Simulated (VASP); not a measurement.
# CsB (P4/mmm) in VASP: relaxation of cell and atoms with PBE

Aim: the relaxation of cell and atoms of CsB with PBE.

Program: VASP 6.6.1. These are calculated values, not measurements. Logs are shortened: lines on timing, memory, paths and dates and some standing lists are left out, and cuts for length are marked.

## 1. The cell of the first run

The typed cell holds 2 atoms: a = 4.010 Å, b = 4.010 Å, c = 4.003 Å, α = 90.00°, β = 90.00°, γ = 90.00°.

The cell was generated, and may not be a known phase.

## 2. Relaxation of cell and atoms, PBE

Contents of INCAR:

```
SYSTEM = CsB
ALGO = Normal
EDIFF = 1E-6
EDIFFG = -0.01
ENCUT = 600
GGA = PE
IBRION = 2
ISIF = 3
ISMEAR = 0
LASPH = .True.
LCHARG = .False.
LREAL = .False.
LWAVE = .False.
NELM = 100
NSW = 100
PREC = Accurate
SIGMA = 0.1
```

Contents of KPOINTS:

```
k-points
0
Gamma
  14 14 14
  0 0 0
```

Contents of POSCAR:

```
CsB
1.0
    4.0098405599      0.0000000000      0.0000000000
    0.0000000000      4.0098405599      0.0000000000
    0.0000000000      0.0000000000      4.0027122715
Cs B
1 1
Direct
    0.0000000000      0.0000000000      0.0000000000
    0.5000000000      0.5000000000      0.5000000000
```

Potentials or basis: VASP PAW PBE potentials, release 64 (Cs_sv, B).

On the command line:

```console
cat potpaw_PBE.64/Cs_sv/POTCAR potpaw_PBE.64/B/POTCAR > POTCAR
mpirun -np 1 vasp_std > vasp.out
```

OUTCAR:

```text
SYSTEM = CsB
   EDIFF = 1E-6
   EDIFFG = -0.01
   ENCUT = 600
   GGA = PE
   IBRION = 2
   ISIF = 3
   ISMEAR = 0
   LASPH = .True.
   LREAL = .False.
   NELM = 100
   NSW = 100
   PREC = Accurate

 ion  position               nearest neighbor table
   1  0.000  0.000  0.000-
   2  0.500  0.500  0.500-

  LATTYP: Found a simple tetragonal cell.
 ALAT       =     4.0098405599
 C/A-ratio  =     0.9982223013

  Lattice vectors:

 A1 = (   4.0098405599,   0.0000000000,   0.0000000000)
 A2 = (   0.0000000000,   4.0098405599,   0.0000000000)
 A3 = (   0.0000000000,   0.0000000000,   4.0027122715)

Analysis of symmetry for initial positions (statically):
=====================================================================
 Subroutine PRICEL returns:
 Original cell was already a primitive cell.

 Routine SETGRP: Setting up the symmetry group for a
 simple tetragonal supercell.

 Subroutine GETGRP returns: Found 16 space group operations
 (whereof 16 operations were pure point group operations)
 out of a pool of 16 trial point group operations.

The static configuration has the point symmetry D_4h.

Analysis of symmetry for dynamics (positions and initial velocities):
=====================================================================
 Subroutine PRICEL returns:
 Original cell was already a primitive cell.

 Routine SETGRP: Setting up the symmetry group for a
 simple tetragonal supercell.

 Subroutine GETGRP returns: Found 16 space group operations
 (whereof 16 operations were pure point group operations)
 out of a pool of 16 trial point group operations.

The dynamic configuration has the point symmetry D_4h.

 Subroutine INISYM returns: Found 16 space group operations
 (whereof 16 operations are pure point group operations),
 and found     1 'primitive' translations

----------------------------------------------------------------------------------------

                                     Primitive cell

  volume of cell :      64.3589

  direct lattice vectors                    reciprocal lattice vectors
     4.009840560  0.000000000  0.000000000     0.249386474  0.000000000  0.000000000
     0.000000000  4.009840560  0.000000000     0.000000000  0.249386474  0.000000000
     0.000000000  0.000000000  4.002712272     0.000000000  0.000000000  0.249830598

  length of vectors
[... 98 lines left out ...]
   EFERMI_NEDOS =   21; number of points for ismear=-14 and -15
   IALGO  =     38    algorithm
   IMIX   =      4    mixing-type and parameters
     AMIX     =   0.40;   BMIX     =  1.00
     AMIX_MAG =   1.60;   BMIX_MAG =  1.00
  volume/ion in A,a.u.               =      32.18       217.16
  Fermi-wavevector in a.u.,A,eV,Ry     =   0.935260  1.767385 11.901171  0.874711
  Thomas-Fermi vector in A             =   2.062149
   LORBIT       =      0    0 simple, 1 ext, 2 COOP (PROOUT), +10 PAW based schemes
   GGA     = PE    functional components
   LHFCALC =     F    Hartree Fock is set to
   AEXX    =    0.0000 exact exchange contribution
   IVDW    =     0    specifies the selected vdW correction
   LEPSILON=     F    determine dielectric tensor
   LRPA    =     F    only Hartree local field effects (RPA)
 conjugate gradient relaxation of ions
 non-spin polarized calculation
 Gauss-broadening in eV      SIGMA  =   0.10
  energy-cutoff  :      600.00
  volume of cell :       64.36
 maximum number of plane-waves:      2196
   NGX = 17   NGY = 17   NGZ = 15

--------------------------------------- Ionic step        1  -------------------------------------------

 number of electron      11.9999998 magnetization

 Free energy of the ion-electron system (eV)
  ---------------------------------------------------
  ext. energy  EPLUGINS =         0.00000000
  ---------------------------------------------------
  free energy    TOTEN  =        -3.51724584 eV

  energy without entropy =       -3.50477358  energy(sigma->0) =       -3.51100971

------------------------ aborting loop because EDIFF is reached ----------------------------------------

  FORCE on cell =-STRESS in cart. coord.  units (eV):
  Direction    XX          YY          ZZ          XY          YZ          ZX
  --------------------------------------------------------------------------------------
  -------------------------------------------------------------------------------------
  Total        0.0182363      0.0182363      0.0282206      0.0000000      0.0000000     -0.0000000
  in kB        0.4539829      0.4539829      0.7025342      0.0000000      0.0000000     -0.0000000
  external PRESSURE =       0.5368333 kB  Pullay stress =       0.0000000 kB
[... 59 lines left out ...]
--------------------------------------- Ionic step        3  -------------------------------------------

 number of electron      11.9999998 magnetization

 Free energy of the ion-electron system (eV)
  ---------------------------------------------------
  ext. energy  EPLUGINS =         0.00000000
  ---------------------------------------------------
  free energy    TOTEN  =        -3.51729473 eV

  energy without entropy =       -3.50472831  energy(sigma->0) =       -3.51101152

 E-fermi :   1.6848     XC(G=0):  -8.3517

 val. band max:        1.6656018729   @ k =   0.4286   0.3571   0.3571
 cond. band min:       1.6849891993   @ k =   0.5000   0.2857   0.4286
 fundamental gap:      0.0193873264
 Fermi energy:         1.6847592535

 k-point     1 :       0.0000    0.0000    0.0000
  band No.  band energies     occupation
      1     -20.2542      2.00000
      2      -6.6492      2.00000
      3      -6.6492      2.00000
      4      -6.6463      2.00000
      5      -4.2367      2.00000
      6       3.2669      0.00000
      7       3.2669      0.00000
      8       3.2714      0.00000
      9       4.3080      0.00000
     10       4.3103      0.00000
[... 287 lines left out ...]
 k-point    24 :       0.3571    0.2143    0.0000
  band No.  band energies     occupation
      1     -20.1353      2.00000
      2      -7.6683      2.00000
      3      -7.0179      2.00000
      4      -6.4836      2.00000
      5      -3.1653      2.00000
      6       1.3126      2.00000
      7       2.4311      0.00000
      8       2.9369      0.00000
      9       5.6671      0.00000
     10       7.5732      0.00000

 [... further k-points ...]

------------------------ aborting loop because EDIFF is reached ----------------------------------------

  FORCE on cell =-STRESS in cart. coord.  units (eV):
  Direction    XX          YY          ZZ          XY          YZ          ZX
  --------------------------------------------------------------------------------------
  -------------------------------------------------------------------------------------
  Total       -0.0108944     -0.0108944     -0.0062413      0.0000000      0.0000000      0.0000000
  in kB       -0.2695229     -0.2695229     -0.1544088      0.0000000      0.0000000      0.0000000
  external PRESSURE =      -0.2311515 kB  Pullay stress =       0.0000000 kB
[... 17 lines left out ...]
  FREE ENERGIE OF THE ION-ELECTRON SYSTEM (eV)
  ---------------------------------------------------
  free  energy   TOTEN  =        -3.5172947345 eV

  energy  without entropy=       -3.5047283118  energy(sigma->0) =       -3.51101152

 reached required accuracy - stopping structural energy minimisation
```

OSZICAR:

```text
N       E                     dE             d eps       ncg     rms          rms(c)
DAV:   1     0.574067532484E+02    0.57407E+02   -0.56159E+03  5760   0.114E+03
[... 18 lines left out ...]
       N       E                     dE             d eps       ncg     rms          rms(c)
DAV:   1    -0.351853476442E+01   -0.12563E-02   -0.27907E-02  5814   0.108E+00    0.147E-01
DAV:   2    -0.351758589479E+01    0.94887E-03   -0.13160E-03  5982   0.225E-01    0.701E-02
DAV:   3    -0.351729994012E+01    0.28595E-03   -0.11059E-03  5896   0.198E-01    0.143E-02
DAV:   4    -0.351729657954E+01    0.33606E-05   -0.90445E-06  6534   0.240E-02    0.838E-03
DAV:   5    -0.351729453403E+01    0.20455E-05   -0.18922E-06  6270   0.938E-03    0.206E-03
DAV:   6    -0.351729473450E+01   -0.20047E-06   -0.12394E-07  3464   0.217E-03
   3 F= -.35172947E+01 E0= -.35110115E+01  d E =-.488994E-04
```

CONTCAR:

```text
CsB
   1.00000000000000
     4.0168960265938933    0.0000000000000000   -0.0000000000000000
     0.0000000000000000    4.0168960265938933    0.0000000000000000
    -0.0000000000000000    0.0000000000000000    4.0136111308599691
  Cs              B
     1     1
Direct
     0.0000000000000000    0.0000000000000000    0.0000000000000000
     0.5000000000000000    0.5000000000000000    0.5000000000000000

  0.00000000E+00  0.00000000E+00  0.00000000E+00
  0.00000000E+00  0.00000000E+00  0.00000000E+00
```

It took 3.1 min on 1 thread of AMD EPYC 9R14 (Zen 4), shared host; peak memory 0.35 GiB.

What came out:

```yaml
Free_energy: -3.5173 eV
Relaxed_volume: 32.38 Å³/atom
Relaxed_cell: a = 4.017 Å, b = 4.017 Å, c = 4.014 Å, α = 90.00°, β = 90.00°, γ = 90.00°
Space_group_after_relaxing_to_0.1_Å: Pm-3m (No. 221)
Energy_gained_by_relaxing: 0.0 meV/atom
Ionic_steps: 3
Pressure_after_relaxing: 0.0 GPa
Band_gap_on_the_k_mesh: zero (bands 6 and 7 overlap by 2.59 eV)
```

Final structure:
```
Cs B
1.0
     4.01690    0.00000    0.00000
     0.00000    4.01690    0.00000
     0.00000    0.00000    4.01361
Cs B
1 1
Cartesian
  0.0000 0.0000 0.0000
  2.0084 2.0084 2.0068
```

Levels at points of the mesh, in eV from the Fermi level:
| k point | band 3 | band 4 | band 5 | band 6 | band 7 | band 8 | band 9 | band 10 |
| --- | --- | --- | --- | --- | --- | --- | --- | --- |
| (0.00, 0.00, 0.00) | -8.33 | -8.33 | -5.92 | 1.58 | 1.58 | 1.59 | 2.62 | 2.63 |
| (0.50, 0.00, 0.00) | -8.19 | -8.18 | -4.51 | -1.15 | 0.99 | 1.00 | 3.63 | 6.75 |
| (0.50, 0.50, 0.00) | -9.27 | -8.07 | -5.26 | 0.46 | 0.46 | 1.64 | 3.38 | 4.89 |
| (0.00, 0.00, 0.50) | -8.19 | -8.19 | -4.51 | -1.15 | 0.99 | 0.99 | 3.63 | 6.75 |
| (0.50, 0.00, 0.50) | -9.27 | -8.08 | -5.26 | 0.46 | 0.46 | 1.64 | 3.38 | 4.88 |
| (0.50, 0.50, 0.50) | -9.03 | -9.03 | -4.58 | -1.01 | -1.01 | -1.01 | 7.75 | 7.76 |

Caveat: spin-orbit coupling is left out, which moves the levels of the heavy elements.
